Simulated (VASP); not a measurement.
# Si24NO46 (a cell with a defect) in VASP: a series of runs, part 3 of 4

VASP 6.6.1. Earlier steps stand in the parts before.

## 5. Single point, PBEsol, collinear spin

File INCAR:

```
SYSTEM = Si24NO46
PREC = Accurate ; ENCUT = 520
EDIFF = 1E-6 ; ISMEAR = -1
SIGMA = 0.05 ; LREAL = Auto
LASPH = .True. ; NELM = 150
ALGO = Normal ; ISIF = 2
LWAVE = .False. ; LCHARG = .True.
ISPIN = 2 ; MAGMOM = 0 0 0 0.25 0 0 0 0 0 0 0 0 0.25 0 0 0 0 0.25 0 0 0 0 0 0 0 0 0 0 0 0 0 0 0 0 0 0 0 0 0 0 0 0 0 0 0 0 0 0 0 0 0 0 0 0 0 0 0 0 0 0 0 0 0 0 0 0 0 0 0 0 0.25
LORBIT = 11 ; GGA = PS
LELF = .True. ; LVHAR = .True.
NELECT = 375.0 ; ISYM = 0
NBANDS = 234 ; LUSENCCL = .False.
```

File KPOINTS:

```
Automatic mesh
0
Gamma
  1 1 1
  0.25 0.25 0.25
```

File POSCAR:

```
Si24NO46
1.0
    9.9016390000      0.0000000000      0.0000000000
   -4.9508190000      8.5750710000      0.0000000000
    0.0000000000      0.0000000000     10.8858800000
Si O N
24 46 1
Direct
    0.2197900000      0.9859610000      0.1532230000
    0.2465690000      0.0079460000      0.6733410000
    0.2371790000      0.4944120000      0.1657090000
    0.1963810000      0.5800000000      0.7475680000
    0.7298230000      0.9872050000      0.1665520000
    0.7506070000      0.0160450000      0.6645890000
    0.7395040000      0.4904300000      0.1642900000
    0.7346770000      0.5049310000      0.6619900000
    0.9840220000      0.2366760000      0.3268860000
    0.0131740000      0.2445920000      0.8377620000
    0.9917850000      0.7319770000      0.3333170000
    0.0035320000      0.7288900000      0.8275630000
    0.4954230000      0.2113340000      0.3142550000
    0.5156950000      0.2419530000      0.8367350000
    0.4918640000      0.7308900000      0.3389770000
    0.5209110000      0.7574650000      0.8403930000
    0.2753160000      0.2662890000      0.9991150000
    0.2412400000      0.2033960000      0.4811350000
    0.2753640000      0.7606350000      0.9960710000
    0.2598290000      0.7746670000      0.5005680000
    0.7710130000      0.2560390000      0.0042860000
    0.7546540000      0.2658140000      0.4956080000
    0.7699420000      0.7547430000      0.0020180000
    0.7617290000      0.7693400000      0.5009810000
    0.1984030000      0.1266980000      0.1007000000
    0.2082760000      0.1420110000      0.6180850000
    0.2080300000      0.6242700000      0.0962720000
    0.1952420000      0.6592010000      0.6203360000
    0.6963300000      0.1174690000      0.1058480000
    0.7169870000      0.1483900000      0.6098990000
    0.7032700000      0.6175760000      0.1032020000
    0.7130610000      0.6478570000      0.6154210000
    0.3641970000      0.0510080000      0.2506260000
    0.3853470000      0.0807080000      0.7712650000
    0.3541660000      0.5689590000      0.2813290000
    0.3643410000      0.6056520000      0.7859990000
    0.8594920000      0.0675910000      0.2750880000
    0.8955010000      0.0920940000      0.7601960000
    0.8595460000      0.5664280000      0.2782230000
    0.8833540000      0.5720160000      0.7573750000
    0.4384880000      0.2868040000      0.9491330000
    0.4186310000      0.7901760000      0.4467510000
    0.4500910000      0.8172170000      0.9506430000
    0.9148970000      0.3061580000      0.4262550000
    0.9335710000      0.2730050000      0.9568450000
    0.9227150000      0.7976820000      0.4381130000
    0.9314360000      0.7700700000      0.9442680000
    0.1132890000      0.2125380000      0.4054010000
    0.1588320000      0.2258590000      0.8822340000
    0.1281110000      0.7086860000      0.3948550000
    0.1524460000      0.6841250000      0.8641030000
    0.6139830000      0.1804260000      0.3948090000
    0.6523190000      0.2136530000      0.8890500000
    0.6222210000      0.6993650000      0.4006130000
    0.6439350000      0.7091470000      0.8910310000
    0.0708570000      0.3588040000      0.2174640000
    0.0706180000      0.3986420000      0.7494960000
    0.0629880000      0.8600660000      0.2230320000
    0.0882330000      0.8761210000      0.7371710000
    0.5751770000      0.3461890000      0.2125260000
    0.5800770000      0.3787350000      0.7338700000
    0.5674230000      0.8560760000      0.2277830000
    0.5942890000      0.8881930000      0.7349880000
    0.3077860000      0.4267780000      0.0646440000
    0.2546880000      0.9044100000      0.0358610000
    0.2909140000      0.9442760000      0.5507060000
    0.8106460000      0.4223740000      0.0634410000
    0.7712450000      0.4271720000      0.5452070000
    0.7976510000      0.9150000000      0.0648990000
    0.7944850000      0.9363030000      0.5532690000
    0.4175930000      0.2821250000      0.4218710000
```

Potentials or basis: VASP PAW PBE potentials, release 64 (Si, O, N).

On the command line:

```
cat potpaw_PBE.64/Si/POTCAR potpaw_PBE.64/O/POTCAR potpaw_PBE.64/N/POTCAR > POTCAR
mpirun -np 1 vasp_std > vasp.out
```

OUTCAR:

```text
SYSTEM = Si24NO46
   PREC = Accurate
   ENCUT = 520
   EDIFF = 1E-6
   ISMEAR = -1
   LREAL = Auto
   LASPH = .True.
   NELM = 150
   ISIF = 2
   ISPIN = 2
   LORBIT = 11
   GGA = PS
   NELECT = 375.0
   ISYM = 0

 ion  position               nearest neighbor table
   1  0.220  0.986  0.153-  58 1.61  25 1.62  33 1.63  65 1.64  17 3.05  13 3.07  19 3.07  11 3.10

   2  0.247  0.008  0.673-  34 1.60  59 1.61  66 1.63  26 1.66  18 2.87  20 3.03  14 3.08  12 3.10

   3  0.237  0.494  0.166-  35 1.62  64 1.62  56 1.62  27 1.64  17 3.06   9 3.08  15 3.08  19 3.08
[... 7 lines left out ...]
   7  0.740  0.490  0.164-  31 1.61  39 1.62  67 1.62  60 1.62  21 3.04  23 3.04  11 3.06  13 3.08

   8  0.735  0.505  0.662-  61 1.61  32 1.62  68 1.62  40 1.65  24 3.05  12 3.06  22 3.06  14 3.07

   9  0.984  0.237  0.327-  37 1.61  56 1.61  44 1.61  48 1.65   5 3.04  22 3.04   3 3.08
  10  0.013  0.245  0.838-  38 1.61  45 1.61  49 1.62  57 1.64   4 3.04  17 3.05  21 3.05   6 3.09

  11  0.992  0.732  0.333-  39 1.62  50 1.62  46 1.62  58 1.63   7 3.06  20 3.07  24 3.08   1 3.10

  12  0.004  0.729  0.828-  40 1.60  59 1.60  47 1.61  51 1.78   8 3.06   4 3.06   2 3.10  23 3.10
                            19 3.14
  13  0.495  0.211  0.314-  60 1.61  52 1.61  33 1.62  71 1.73  22 3.06   1 3.07  18 3.07   7 3.08
[... 5 lines left out ...]
  16  0.521  0.757  0.840-  63 1.61  55 1.61  36 1.64  43 1.64   4 2.96  19 2.98  23 3.04   6 3.09

  17  0.275  0.266  0.999-  41 1.62  64 1.62  49 1.63  25 1.63   1 3.05  10 3.05   3 3.06  14 3.07

  18  0.241  0.203  0.481-  48 1.55  26 1.58  71 1.65   2 2.87  13 3.07
  19  0.275  0.761  0.996-  65 1.60  27 1.60  43 1.61  51 1.79  16 2.98   1 3.07   3 3.08   4 3.12
                            12 3.14
  20  0.260  0.775  0.501-  42 1.61  50 1.61  28 1.64  66 1.64   2 3.03  11 3.07  15 3.09
  21  0.771  0.256  0.004-  45 1.62  67 1.62  29 1.62  53 1.62   7 3.04   5 3.05  10 3.05  14 3.06

  22  0.755  0.266  0.496-  30 1.61  68 1.62  44 1.62  52 1.64   9 3.04  13 3.06   8 3.06   6 3.07

  23  0.770  0.755  0.002-  31 1.61  69 1.62  55 1.63  47 1.65  16 3.04   7 3.04   5 3.09  12 3.10
[... 27 lines left out ...]
  49  0.159  0.226  0.882-  10 1.62  17 1.63
  50  0.128  0.709  0.395-  20 1.61  11 1.62
  51  0.152  0.684  0.864-  12 1.78  19 1.79   4 1.82
  52  0.614  0.180  0.395-  13 1.61  22 1.64
  53  0.652  0.214  0.889-  14 1.62  21 1.62
  54  0.622  0.699  0.401-  15 1.62  24 1.62
  55  0.644  0.709  0.891-  16 1.61  23 1.63
  56  0.071  0.359  0.217-   9 1.61   3 1.62
  57  0.071  0.399  0.749-   4 1.59  10 1.64
[... 12 lines left out ...]
  70  0.794  0.936  0.553-   6 1.62  24 1.62
  71  0.418  0.282  0.422-  18 1.65  13 1.73

IMPORTANT INFORMATION: All symmetrisations will be switched off!
NOSYMM: (Re-)initialisation of all symmetry stuff for point group C_1.

----------------------------------------------------------------------------------------

                                     Primitive cell

  volume of cell :     924.2902

  direct lattice vectors                    reciprocal lattice vectors
     9.901639000  0.000000000  0.000000000     0.100993381  0.058308549 -0.000000000
    -4.950819000  8.575071000  0.000000000     0.000000000  0.116617110  0.000000000
     0.000000000  0.000000000 10.885880000     0.000000000 -0.000000000  0.091862119

  length of vectors
     9.901639000  9.901638825 10.885880000     0.116617108  0.116617110  0.091862119

  position of ions in fractional coordinates (direct lattice)
     0.219790000  0.985961000  0.153223000
     0.246569000  0.007946000  0.673341000
     0.237179000  0.494412000  0.165709000
     0.196381000  0.580000000  0.747568000
     0.729823000  0.987205000  0.166552000
     0.750607000  0.016045000  0.664589000
[... 63 lines left out ...]
     0.794485000  0.936303000  0.553269000
     0.417593000  0.282125000  0.421871000
[... 143 lines left out ...]
   EFERMI_NEDOS =   21; number of points for ismear=-14 and -15
   IALGO  =     38    algorithm
   IMIX   =      4    mixing-type and parameters
     AMIX     =   0.40;   BMIX     =  1.00
     AMIX_MAG =   1.60;   BMIX_MAG =  1.00
  volume/ion in A,a.u.               =      13.02        87.85
  Fermi-wavevector in a.u.,A,eV,Ry     =   1.211944  2.290242 19.984342  1.468808
  Thomas-Fermi vector in A             =   2.347443
   LORBIT       =     11    0 simple, 1 ext, 2 COOP (PROOUT), +10 PAW based schemes
   GGA     = PS    functional components
   LHFCALC =     F    Hartree Fock is set to
   AEXX    =    0.0000 exact exchange contribution
   IVDW    =     0    specifies the selected vdW correction
   LEPSILON=     F    determine dielectric tensor
   LRPA    =     F    only Hartree local field effects (RPA)
 spin polarized calculation
  energy-cutoff  :      520.00
  volume of cell :      924.29
 maximum number of plane-waves:     24895
 NGX is ok and might be reduce to    80

 number of electron     374.9999988 magnetization       0.9996285

 Free energy of the ion-electron system (eV)
  ---------------------------------------------------
  ext. energy  EPLUGINS =         0.00000000
  ---------------------------------------------------
  free energy    TOTEN  =      -585.68286112 eV

  energy without entropy =     -585.68246414  energy(sigma->0) =     -585.68266263

 E-fermi :   1.3390     XC(G=0):  -9.2114

 val. band max:        0.8898088812   @ k =   0.2500   0.5000   0.2500
 cond. band min:       1.7229356256   @ k =   0.5000  -0.2500   0.2500
 fundamental gap:      0.8331267444
 Fermi energy:         1.3389559889

 spin component 1

 k-point     1 :       0.2500    0.2500    0.2500
  band No.  band energies     occupation
      1     -19.0942      1.00000
      2     -18.5993      1.00000
      3     -18.2516      1.00000
      4     -18.1595      1.00000
      5     -18.0560      1.00000
      6     -17.9300      1.00000
[... 1201 lines left out ...]
    198       9.0452      0.00000
    199       9.1824      0.00000
 Fermi energy:         1.3389559889

 spin component 2

 k-point     1 :       0.2500    0.2500    0.2500
  band No.  band energies     occupation
      1     -19.0936      1.00000
      2     -18.5679      1.00000
      3     -18.2290      1.00000
      4     -18.1532      1.00000
      5     -18.0535      1.00000
      6     -17.9195      1.00000
[... 1201 lines left out ...]
    198       9.0519      0.00000
    199       9.1879      0.00000
 [bands above 199 left out]

------------------------ aborting loop because EDIFF is reached ----------------------------------------

  FORCE on cell =-STRESS in cart. coord.  units (eV):
  Direction    XX          YY          ZZ          XY          YZ          ZX
  --------------------------------------------------------------------------------------
  -------------------------------------------------------------------------------------
  Total      -14.0287826    -11.4351628    -12.5918612      1.4716731     -2.4309047      1.0102342
  in kB      -24.3176841    -19.8218679    -21.8269048      2.5510183     -4.2137635      1.7511538
  external PRESSURE =     -21.9888189 kB  Pullay stress =       0.0000000 kB

 VOLUME and BASIS-vectors are now :
 -----------------------------------------------------------------------------
  energy-cutoff  :      520.00
  volume of cell :      924.29
      direct lattice vectors                 reciprocal lattice vectors
     9.901639000  0.000000000  0.000000000     0.100993381  0.058308549 -0.000000000
    -4.950819000  8.575071000  0.000000000     0.000000000  0.116617110  0.000000000
     0.000000000  0.000000000 10.885880000     0.000000000 -0.000000000  0.091862119

 POSITION                                       TOTAL-FORCE (eV/Angst)
 -----------------------------------------------------------------------------------
     -2.70503      8.45469      1.66797        -0.018971     -0.018783     -0.016317
      2.40210      0.06814      7.32991        -0.044652      0.019241      0.014557
     -0.09928      4.23962      1.80389        -0.033163      0.000131      0.003672
     -0.92698      4.97354      8.13794        -0.057295     -0.002726      0.000205
      2.33897      8.46535      1.81307        -0.002895     -0.015249     -0.000902
      7.35280      0.13759      7.23464        -0.008966      0.007013      0.000952
[... 63 lines left out ...]
      3.23124      8.02886      6.02282         0.003343      0.010245     -0.016444
      2.73811      2.41924      4.59244         0.027694      0.003666     -0.004170
 -----------------------------------------------------------------------------------
    total drift:                               -0.006619      0.004009      0.007419

  FREE ENERGIE OF THE ION-ELECTRON SYSTEM (eV)
  ---------------------------------------------------
  free  energy   TOTEN  =      -585.6828611197 eV

  energy  without entropy=     -585.6824641415  energy(sigma->0) =     -585.68266263

 total charge

# of ion       s       p       d       tot
------------------------------------------
    1        0.643   0.987   0.000   1.630
    2        0.647   0.992   0.000   1.638
    3        0.643   0.989   0.000   1.632
    4        0.646   0.971   0.000   1.617
    5        0.641   0.981   0.000   1.622
    6        0.644   0.995   0.000   1.639
[... 63 lines left out ...]
   70        1.545   3.675   0.000   5.220
   71        1.271   2.458   0.000   3.730
--------------------------------------------------
tot         87.886 194.955   0.000 282.841

 magnetization (x)

# of ion       s       p       d       tot
------------------------------------------
    1       -0.000  -0.000   0.000  -0.000
    2       -0.000   0.000   0.000  -0.000
    3       -0.000  -0.000   0.000  -0.000
    4       -0.000  -0.000   0.000  -0.000
    5        0.000   0.000   0.000   0.000
    6       -0.000   0.000   0.000  -0.000
[... 63 lines left out ...]
   70        0.000   0.000   0.000   0.000
   71        0.015   0.499   0.000   0.514
--------------------------------------------------
tot          0.009   0.683   0.000   0.692
```

Wall time 12 min (1 × NVIDIA H100 80GB with 1 thread of AMD EPYC 7R13 (Zen 3), shared host); peak memory 2.9 GiB.

What came out:

| Property | Result |
| --- | --- |
| Free energy | -585.6829 eV |
| Largest force | 0.078 eV/Å |
| Net moment | 1.00 μB per cell |
| Site moments | Si -0.00, +0.00, -0.01 (each value once); O +0.00, +0.02, +0.01, +0.03, +0.07, +0.04, -0.00 (each value once); N +0.51 μB |
| Valence electrons inside the program's atomic spheres | Si 1.63, 1.64, 1.62, 1.61, 1.65, 1.70 (each value once); O 5.21, 5.18, 5.22, 5.23, 5.20, 5.14 (each value once); N 3.73 |

Forces on the atoms (eV/Å):
```
Si  -0.019 -0.019 -0.016
Si  -0.045  0.019  0.015
Si  -0.033  0.000  0.004
Si  -0.057 -0.003  0.000
Si  -0.003 -0.015 -0.001
Si  -0.009  0.007  0.001
Si  -0.018 -0.002  0.010
Si  -0.008 -0.001  0.005
Si   0.051  0.002  0.039
Si   0.019 -0.019 -0.040
Si   0.006 -0.020  0.001
Si   0.043  0.003  0.029
Si  -0.032 -0.008  0.045
Si   0.000 -0.021 -0.014
Si  -0.009 -0.020  0.006
Si   0.023 -0.015 -0.014
Si   0.007  0.017  0.000
Si   0.030  0.043 -0.058
Si  -0.041 -0.010 -0.035
Si   0.013 -0.010  0.010
Si   0.007  0.010 -0.004
Si   0.011  0.011 -0.013
Si   0.033  0.012 -0.008
Si   0.003  0.015  0.005
O   -0.027  0.023  0.002
O   -0.015 -0.008  0.076
O   -0.009 -0.014  0.014
O   -0.009  0.027 -0.031
O   -0.029  0.010  0.011
O   -0.019  0.007  0.014
O   -0.018 -0.005  0.012
O   -0.018  0.024  0.014
O    0.014 -0.024  0.002
O    0.026  0.003  0.028
O    0.009 -0.008  0.018
O    0.042 -0.020  0.014
O    0.008 -0.035  0.000
O    0.005 -0.019  0.009
O    0.003 -0.019  0.009
O    0.002 -0.048 -0.014
O    0.014  0.005  0.025
O    0.028  0.005  0.000
O    0.043  0.021  0.009
O   -0.005  0.021  0.014
O    0.013  0.004  0.025
O    0.013  0.017  0.018
O   -0.014  0.009  0.040
O   -0.062 -0.003 -0.032
O    0.030 -0.009 -0.009
O    0.008 -0.012 -0.018
O    0.019  0.003  0.001
O    0.014 -0.022  0.003
O    0.028 -0.006 -0.001
O    0.018 -0.017 -0.001
O    0.027 -0.014 -0.013
O   -0.009  0.005 -0.025
O   -0.021 -0.038 -0.004
O   -0.017 -0.004 -0.002
O    0.000  0.008 -0.011
O   -0.012  0.018 -0.019
O   -0.019 -0.009 -0.003
O   -0.019 -0.004 -0.015
O   -0.013  0.008 -0.016
O    0.008  0.016 -0.014
O   -0.035  0.035 -0.001
O    0.004  0.018 -0.032
O    0.009  0.015 -0.023
O   -0.007  0.020 -0.015
O   -0.008  0.026 -0.004
O    0.003  0.010 -0.016
N    0.028  0.004 -0.004
```

Caveat: the cell carries a net charge on a neutralising background, which shifts energy and pressure; the cell is charged against a uniform background, so pressure and absolute levels hang on convention; the PAW data sets were made with another functional, which shifts forces and pressure a little.

(Part 3 of 4 ends here.)
